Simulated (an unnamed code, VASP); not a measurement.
**Hf: VASP beside the unnamed code**

```xyz
1
Lattice="0.0000 2.1774 2.1774 2.1774 0.0000 2.1774 2.1774 2.1774 0.0000" Properties=species:S:1:pos:R:3 pbc="T T T"
Hf    0.0000    0.0000    0.0000
```

Alike in both runs: functional LDA; k mesh 12 × 12 × 12; occupations gaussian, width 0.1 eV; no spin polarisation.

The unnamed code relaxed the structure, and its values are those at the end. VASP's run is a single point on that final structure, the one shown.

|  | VASP | unnamed code |
| --- | --- | --- |
| version | VASP 6.6.1 | unnamed code |
| potentials or method | VASP PAW LDA potentials, release 64 (Hf_pv) | scalar-relativistic, plane waves, PAW |
| plane-wave cutoff (eV) | 500 | 420 |
| valence electrons in the cell | 10 | 26 |

```tsv
	VASP	unnamed code	unnamed code less VASP
gap on the k mesh at the Fermi level (eV)	none	none	-
pressure (GPa)	0.0	0.0	+0.01
```

The unnamed code warns that its potentials were made for another functional, while VASP's fit it. LDA's correlation is that of Perdew and Zunger in VASP and of Perdew and Wang (1992) in the unnamed code. A gap of «none» marks a metal or a gap that the smearing closes. VASP's potentials hold 10 valence electrons a cell and the unnamed code's 26, so a difference there can come from the potentials and not from the codes.

Spin-orbit coupling is off throughout.

Time and hardware:

- unnamed code: 5 s of wall time on 2 threads of an Intel Xeon at 2.3 GHz, started by `dft run input.yaml --threads 2 --pin off --max-ram 6144MiB --backend cpu --events-out ev --progress --plain --runs-dir out`.

Each time is that of a single run on a shared host, so it is rough. The unnamed code's time covers its whole relaxation, of 6 steps. The unnamed code was a development build.
